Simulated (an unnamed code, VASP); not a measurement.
# Two plane-wave programs on AlN

File INCAR:

```
ALGO     = Normal         # electronic algorithm
EDIFF    = 1E-6           # SCF threshold, eV
ENCUT    = 520            # plane-wave cutoff, eV
GGA      = PS             # functional
ISIF     = 2              # what is computed and relaxed
ISMEAR   = 0              # smearing method
LASPH    = T              # aspherical terms in the spheres
LCHARG   = F              # write CHGCAR
LREAL    = F              # projectors in reciprocal space
LWAVE    = F              # write WAVECAR
NBANDS   = 26             # bands
NELM     = 100            # most SCF steps
PREC     = Accurate       # precision mode
SIGMA    = 0.05           # smearing width, eV
```

Contents of KPOINTS:

```
k-points
0
Gamma
  8 8 8
```

Contents of POSCAR:

```
AlN
1.0
   -3.1135599857      0.0000000000      0.0000000000
    0.0000000000      5.3928440876      0.0000000000
    1.5567799928     -2.6964220438     -4.9833504711
Al N
4 4
Direct
    1.0162006193      0.3373909551      0.9984850782
    0.5162006193      0.8373909551      0.9984850782
    0.2322844589      0.9110941231      0.4984850782
    0.7322844589      0.4110941231      0.4984850782
    0.7931096614      0.1519771472      0.6165193726
    0.2931096614      0.6519771472      0.6165193726
    0.0734097112      0.7145422254      0.1165193726
    0.5734097112      0.2145422254      0.1165193726
```

Input for the unnamed code:

```yaml
crystal:
  lattice:
    - [-3.1135599857, 0.0, 0.0]
    - [0.0, 5.3928440876, 0.0]
    - [1.5567799928, -2.6964220438, -4.9833504711]
  atoms:
    - { symbol: Al, position: [1.0162006193, 0.3373909551, 0.9984850782] }
    - { symbol: Al, position: [0.5162006193, 0.8373909551, 0.9984850782] }
    - { symbol: Al, position: [0.2322844589, 0.9110941231, 0.4984850782] }
    - { symbol: Al, position: [0.7322844589, 0.4110941231, 0.4984850782] }
    - { symbol: "N", position: [0.7931096614, 0.1519771472, 0.6165193726] }
    - { symbol: "N", position: [0.2931096614, 0.6519771472, 0.6165193726] }
    - { symbol: "N", position: [0.0734097112, 0.7145422254, 0.1165193726] }
    - { symbol: "N", position: [0.5734097112, 0.2145422254, 0.1165193726] }
basis:
  ecutwfc: 520.0
kpoints:
  mp_grid: { grid: [8, 8, 8] }
hamiltonian:
  xc: pbesol
  pseudopotentials: { kind: paw, paw: { folder: soft_1 } }
scf:
  occupations: { method: gaussian, width: 0.05 }
output:
  forces: true
  stress: true
  eigenvalues: true
```

Change from the starting cell: mode 4 frozen in at -0.053 Å and mode 15 at +0.056 Å (largest displacements).

Alike in both runs: task single point; functional PBEsol; k mesh 8 × 8 × 8; occupations gaussian, width 0.05 eV; no spin polarisation.

|  | VASP | unnamed code |
| --- | --- | --- |
| version | VASP 6.6.1 | unnamed code |
| potentials or method | VASP PAW PBE potentials, release 64 (Al, N) | scalar-relativistic, plane waves, PAW |
| plane-wave cutoff (eV) | 520 | 520 |
| valence electrons in the cell | 32 | 32 |

VASP gave:

```
gap on the k mesh at the Fermi level (eV)                     : 4.06
least direct gap on the mesh (eV)                             : 4.06
pressure (GPa)                                                : 1.0
traceless stress, the component that is largest in VASP (GPa) : 7.38
rms of the force components (eV/Å)                            : 0.798
```

**Question.** What did the unnamed code give for the same quantities?

**Answer.** gap on the k mesh at the Fermi level (eV): 4.04; least direct gap on the mesh (eV): 4.04; pressure (GPa): 1.0; traceless stress, the component that is largest in VASP (GPa): 7.28; rms of the force components (eV/Å): 0.791.

VASP's potentials were made for PBE, not for PBEsol, and the unnamed code warns of the same on its side. Atom by atom the forces differ by 0.007 eV/Å (rms over components). The functional is the same, so the differences come from potentials, cutoffs and numerics.

Time and hardware:

- unnamed code: 15 s of wall time on 2 threads of an Arm Neoverse V1, started by `dft run input.yaml --threads 2 --pin off --max-ram 4096MiB --backend cpu --events-out ev --progress --plain --runs-dir out`.

Each time is that of a single run on a host shared with other jobs, which can slow it. A time includes anything else that the run computed. The unnamed code was a development build.
